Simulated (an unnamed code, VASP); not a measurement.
**One calculation of Zr, two programs**

```
CELL_PARAMETERS angstrom
3.21918 0.00000 0.00000
-1.60959 2.78789 0.00000
0.00000 0.00000 5.21508
ATOMIC_POSITIONS crystal
Zr 0.33333 0.66667 0.25000
Zr 0.66667 0.33333 0.75000
```

Alike in both runs: task relaxation of cell and atoms; functional PBE; k mesh 14 × 14 × 8; occupations fermi-dirac, width 0.05 eV; no spin polarisation.

```csv
,VASP,unnamed code
version,VASP 6.6.1,unnamed code
potentials or method,"VASP PAW PBE potentials, release 64 (Zr_sv)","PAW with the unnamed code's default frozen-core files, scalar-relativistic"
plane-wave cutoff (eV),600,420
valence electrons in the cell,24,24
```

The unnamed code gave:

- relaxed volume (Å³/atom): 23.39
- relaxed length of the cell vector where the two differ most in proportion (Å): 5.172

Question: What did VASP give for the same quantities?

Answer: Relaxed volume (Å³/atom): 23.40; relaxed length of the cell vector where the two differ most in proportion (Å): 5.173.

How long it took:

- unnamed code: 9 s of wall time on 2 threads of an Arm Neoverse V1, started by `dft run input.yaml --threads 2 --pin off --max-ram 5120MiB --backend cpu --events-out ev --progress --plain --runs-dir out`.

Each run was timed once on a shared host, so it is rough. The unnamed code's time covers its whole relaxation, of 5 steps. The unnamed code was a development build.
